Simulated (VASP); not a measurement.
# SiGe in VASP: notebook, part 2 of 4

VASP 6.6.1. The steps go on from the part before.

**3. Single point, LDA**

This run uses another cell than the first one.

INCAR

```
ALGO = Normal
DIPOL = 0.5 0.5 0.500
EDIFF = 1E-6
ENCUT = 410
GGA = CA
GGA_COMPAT = False
IDIPOL = 3
ISIF = 2
ISMEAR = 0
LASPH = True
LCHARG = False
LDIPOL = True
LREAL = False
LWAVE = False
NBANDS = 16
NELM = 120
NELMDL = -8
PREC = Accurate
SIGMA = 0.1
```

KPOINTS

```
k-points
0
Gamma
  12 12 1
```

POSCAR

```
SiGe
1.0
    3.6810000000      0.0000000000      0.0000000000
   -1.8405000000      3.1878395113      0.0000000000
    0.0000000000      0.0000000000     28.0000000000
Si Ge
1 1
Direct
    0.3333333333      0.6666666667      0.5101964286
    0.6666666667      0.3333333333      0.4898035714
```

Potentials or basis: VASP PAW LDA potentials, release 64 (Si, Ge_d).

The run is started by

```sh
$ cat potpaw_LDA.64/Si/POTCAR potpaw_LDA.64/Ge_d/POTCAR > POTCAR
$ mpirun -np 1 vasp_std > vasp.out
```

OUTCAR:

```text
EDIFF = 1E-6
   ENCUT = 410
   GGA = CA
   ISIF = 2
   ISMEAR = 0
   LASPH = True
   LREAL = False
   NELM = 120
   NELMDL = -8
   PREC = Accurate

 ion  position               nearest neighbor table
   1  0.333  0.667  0.510-   2 2.20   2 2.20   2 2.20
   2  0.667  0.333  0.490-   1 2.20   1 2.20   1 2.20

  LATTYP: Found a hexagonal cell.
 ALAT       =     3.6810000000
 C/A-ratio  =     7.6066286335

  Lattice vectors:

 A1 = (   3.6810000000,   0.0000000000,   0.0000000000)
 A2 = (  -1.8405000000,   3.1878395113,   0.0000000000)
 A3 = (   0.0000000000,   0.0000000000,  28.0000000000)

Analysis of symmetry for initial positions (statically):
=====================================================================
 Subroutine PRICEL returns:
 Original cell was already a primitive cell.

 Routine SETGRP: Setting up the symmetry group for a
 hexagonal supercell.

 Subroutine GETGRP returns: Found  6 space group operations
 (whereof  6 operations were pure point group operations)
 out of a pool of 24 trial point group operations.

The static configuration has the point symmetry C_3v.

Analysis of symmetry for dynamics (positions and initial velocities):
=====================================================================
 Subroutine PRICEL returns:
 Original cell was already a primitive cell.

 Routine SETGRP: Setting up the symmetry group for a
 hexagonal supercell.

 Subroutine GETGRP returns: Found  6 space group operations
 (whereof  6 operations were pure point group operations)
 out of a pool of 24 trial point group operations.

The dynamic configuration has the point symmetry C_3v.

 Subroutine INISYM returns: Found  6 space group operations
 (whereof  6 operations are pure point group operations),
 and found     1 'primitive' translations

----------------------------------------------------------------------------------------

                                     Primitive cell

  volume of cell :     328.5642

  direct lattice vectors                    reciprocal lattice vectors
     3.681000000  0.000000000  0.000000000     0.271665308  0.156846039  0.000000000
    -1.840500000  3.187839511  0.000000000     0.000000000  0.313692078  0.000000000
     0.000000000  0.000000000 28.000000000     0.000000000  0.000000000  0.035714286

  length of vectors
     3.681000000  3.681000000 28.000000000     0.313692078  0.313692078  0.035714286

  position of ions in fractional coordinates (direct lattice)
     0.333333333  0.666666667  0.510196429
     0.666666667  0.333333333  0.489803571

  ion indices of the primitive-cell ions
   primitive index   ion index
                 1           1
                 2           2

----------------------------------------------------------------------------------------

 KPOINTS: k-points

Automatic generation of k-mesh.
 Grid dimensions read from file:
 generate k-points for:   12   12    1

 Generating k-lattice:

  Cartesian coordinates                     Fractional coordinates (reciprocal lattice)
     0.022638776  0.013070503  0.000000000     0.083333333  0.000000000  0.000000000
     0.000000000  0.026141006  0.000000000     0.000000000  0.083333333  0.000000000
     0.000000000  0.000000000  0.035714286     0.000000000  0.000000000  1.000000000

  Length of vectors
     0.026141006  0.026141006  0.035714286

  Shift w.r.t. Gamma in fractional coordinates (k-lattice)
     0.000000000  0.000000000  0.000000000

 Subroutine IBZKPT returns following result:
 ===========================================

 Found     19 irreducible k-points:

 Following reciprocal coordinates:
            Coordinates               Weight
  0.000000  0.000000  0.000000      1.000000
  0.083333  0.000000  0.000000      6.000000
  0.166667 -0.000000  0.000000      6.000000
  0.250000 -0.000000  0.000000      6.000000
  0.333333  0.000000  0.000000      6.000000
  0.416667 -0.000000  0.000000      6.000000
[... 11 lines left out ...]
  0.333333  0.250000  0.000000     12.000000
  0.333333  0.333333  0.000000      2.000000
   k-points           NKPTS =     19   k-points in BZ     NKDIM =     19   number of bands    NBANDS=     16
   number of dos      NEDOS =    301   number of ions     NIONS =      2
   total plane-waves  NPLWV = 110592
   dimension x,y,z NGX =    24 NGY =   24 NGZ =  192
   dimension x,y,z NGXF=    48 NGYF=   48 NGZF=  384
   ions per type =               1   1
   NGX,Y,Z   is equivalent  to a cutoff of  10.84, 10.84, 11.40 a.u.
   NGXF,Y,Z  is equivalent  to a cutoff of  21.68, 21.68, 22.80 a.u.
 SYSTEM =  unknown system
   PREC   = accura    normal or accurate (medium, high low for compatibility)
   ISTART =      0    job   : 0-new  1-cont  2-samecut
   ICHARG =      2    charge: 1-file 2-atom 10-const
   ISPIN  =      1    spin polarized calculation?
   LNONCOLLINEAR =      F non collinear calculations
   LSORBIT =      F    spin-orbit coupling
   LASPH  =      T    aspherical Exc in radial PAW
   ENCUT  =  410.0 eV  30.13 Ry    5.49 a.u.   6.08  6.08 46.23*2*pi/ulx,y,z
   NELM   =    120;   NELMIN=  2; NELMDL= -8     # of ELM steps
   EDIFF  = 0.1E-05   stopping-criterion for ELM
   LREAL  =      F    real-space projection
   EDIFFG = 0.1E-04   stopping-criterion for IOM
   NSW    =      0    number of steps for IOM
   IBRION =     -1    ionic relax: 0-MD 1-quasi-New 2-CG
   NFREE  =      0    steps in history (QN), initial steepest desc. (CG)
   ISIF   =      2    stress and relaxation
   ISYM   =      2    0-nonsym 1-usesym 2-fastsym
   POTIM  = 0.5000    time-step for ionic-motion
   TEBEG  =    0.0;   TEEND  =   0.0 temperature during run
   PSTRESS=    0.0 pullay stress
   NELECT =      18.0000    total number of electrons
   NUPDOWN=      -1.0000    fix difference up-down
   EMIN   =  10.00;   EMAX   =-10.00  energy-range for DOS
   EFERMI =   0.00;   METHOD = LEGACY
   ISMEAR =     0;   SIGMA  =   0.10  broadening in eV -4-tet -1-fermi 0-gaus
   EFERMI_NEDOS =   21; number of points for ismear=-14 and -15
   IALGO  =     38    algorithm
   IMIX   =      4    mixing-type and parameters
     AMIX     =   0.40;   BMIX     =  1.00
     AMIX_MAG =   1.60;   BMIX_MAG =  1.00
  volume/ion in A,a.u.               =     164.28      1108.63
  Fermi-wavevector in a.u.,A,eV,Ry     =   0.621764  1.174964  5.259883  0.386590
  Thomas-Fermi vector in A             =   1.681383
   LORBIT       =      0    0 simple, 1 ext, 2 COOP (PROOUT), +10 PAW based schemes
   GGA     = CA    functional components
   LHFCALC =     F    Hartree Fock is set to
   AEXX    =    0.0000 exact exchange contribution
   IVDW    =     0    specifies the selected vdW correction
   LEPSILON=     F    determine dielectric tensor
   LRPA    =     F    only Hartree local field effects (RPA)
 non-spin polarized calculation
 Gauss-broadening in eV      SIGMA  =   0.10
  energy-cutoff  :      410.00
  volume of cell :      328.56
 maximum number of plane-waves:      6270
   NGX = 13   NGY = 13   NGZ = 93

 number of electron      17.9999989 magnetization

 dipolmoment           0.000000      0.000000     -0.001589 electrons x Angstroem

 Free energy of the ion-electron system (eV)
  ---------------------------------------------------
  ext. energy  EPLUGINS =         0.00000000
  ---------------------------------------------------
  free energy    TOTEN  =        -9.53187476 eV

  energy without entropy =       -9.53049744  energy(sigma->0) =       -9.53118610

 E-fermi :  -3.3881     XC(G=0):  -1.7241

 val. band max:       -3.4240372430   @ k =   0.3333   0.3333   0.0000
 cond. band min:      -3.3521628212   @ k =   0.3333   0.3333   0.0000
 fundamental gap:      0.0718744218
 Fermi energy:        -3.3881000323

 k-point     1 :       0.0000    0.0000    0.0000
  band No.  band energies     occupation
      1     -27.7943      2.00000
      2     -27.7723      2.00000
      3     -27.7723      2.00000
      4     -27.7309      2.00000
      5     -27.7309      2.00000
      6     -15.5441      2.00000
[... 8 lines left out ...]
     15       1.2448      0.00000
     16       1.6755      0.00000
[... 324 lines left out ...]
 k-point    19 :       0.3333    0.3333    0.0000
  band No.  band energies     occupation
      1     -27.7791      2.00000
      2     -27.7775      2.00000
      3     -27.7696      2.00000
      4     -27.7279      2.00000
      5     -27.7247      2.00000
      6     -12.2362      2.00000
[... 8 lines left out ...]
     15       4.1216      0.00000
     16       5.1345      0.00000

------------------------ aborting loop because EDIFF is reached ----------------------------------------

 vacuum level on the upper side and lower side of the slab       (xc-potential included)        -0.021         0.003

  FORCE on cell =-STRESS in cart. coord.  units (eV):
  Direction    XX          YY          ZZ          XY          YZ          ZX
  --------------------------------------------------------------------------------------
  -------------------------------------------------------------------------------------
  Total        4.5535122      4.5535122      0.2017873      0.0000000     -0.0000000      0.0000000
  in kB       22.2042850     22.2042850      0.9839752      0.0000000     -0.0000000      0.0000000
  external PRESSURE =      15.1308484 kB  Pullay stress =       0.0000000 kB

 VOLUME and BASIS-vectors are now :
 -----------------------------------------------------------------------------
  energy-cutoff  :      410.00
  volume of cell :      328.56
      direct lattice vectors                 reciprocal lattice vectors
     3.681000000  0.000000000  0.000000000     0.271665308  0.156846039  0.000000000
    -1.840500000  3.187839511  0.000000000     0.000000000  0.313692078  0.000000000
     0.000000000  0.000000000 28.000000000     0.000000000  0.000000000  0.035714286

 POSITION                                       TOTAL-FORCE (eV/Angst)
 -----------------------------------------------------------------------------------
     -0.00000      2.12523     14.28550        -0.000000     -0.000000      0.453995
      1.84050      1.06261     13.71450         0.000000      0.000000     -0.453995
 -----------------------------------------------------------------------------------
    total drift:                               -0.000000     -0.000000     -0.000826

  FREE ENERGIE OF THE ION-ELECTRON SYSTEM (eV)
  ---------------------------------------------------
  free  energy   TOTEN  =        -9.5318747624 eV

  energy  without entropy=       -9.5304974446  energy(sigma->0) =       -9.53118610

 vacuum level on the upper side and lower side of the slab         1.226         1.251
```

OSZICAR:

```text
N       E                     dE             d eps       ncg     rms          rms(c)
DAV:   1     0.846423266685E+02    0.84642E+02   -0.74726E+03   728   0.780E+02
DAV:   2    -0.140759520494E+01   -0.86050E+02   -0.83656E+02   736   0.186E+02
DAV:   3    -0.964182817937E+01   -0.82342E+01   -0.82120E+01   832   0.716E+01
[... 18 lines left out ...]
DAV:  22    -0.953186098799E+01   -0.19343E-04   -0.89647E-07   640   0.320E-03    0.900E-04
DAV:  23    -0.953187075104E+01   -0.97631E-05   -0.29454E-07   584   0.286E-03    0.901E-04
DAV:  24    -0.953187328939E+01   -0.25383E-05   -0.41937E-08   568   0.149E-03    0.433E-04
DAV:  25    -0.953187444959E+01   -0.11602E-05   -0.17308E-08   528   0.101E-03    0.229E-04
DAV:  26    -0.953187476238E+01   -0.31279E-06   -0.37083E-09   672   0.739E-04
   1 F= -.95318748E+01 E0= -.95311861E+01  d E =-.137732E-02
```

stdout:

```text
POSCAR found type information on POSCAR SiGe
 POSCAR found :  2 types and       2 ions
 scaLAPACK will be used
 LDA part: xc-table for (Slater(with rela. corr.)+CA(PZ))
 , standard interpolation
 POSCAR, INCAR and KPOINTS ok, starting setup
 FFT: planning ... GRIDC
 FFT: planning ... GRID_SOFT
 FFT: planning ... GRID
 WAVECAR not read
 entering main loop
```

It took 95 s on 1 thread of Intel Xeon 8481C, shared host; peak memory 0.28 GiB.

What came out:

```
Free energy            : -9.5319 eV
Largest force          : 0.454 eV/Å
Band gap on the k mesh : 0.07 eV
```

Forces in eV/Å, atoms in the order of the input:
```
Si   0.000  0.000  0.454
Ge   0.000  0.000 -0.454
```

Caveat: semilocal functionals underestimate gaps, and a narrow one can read as zero.

[end of part 2 of 4]

The gap in the log of VASP goes by the Fermi energy; the results here count the filled bands.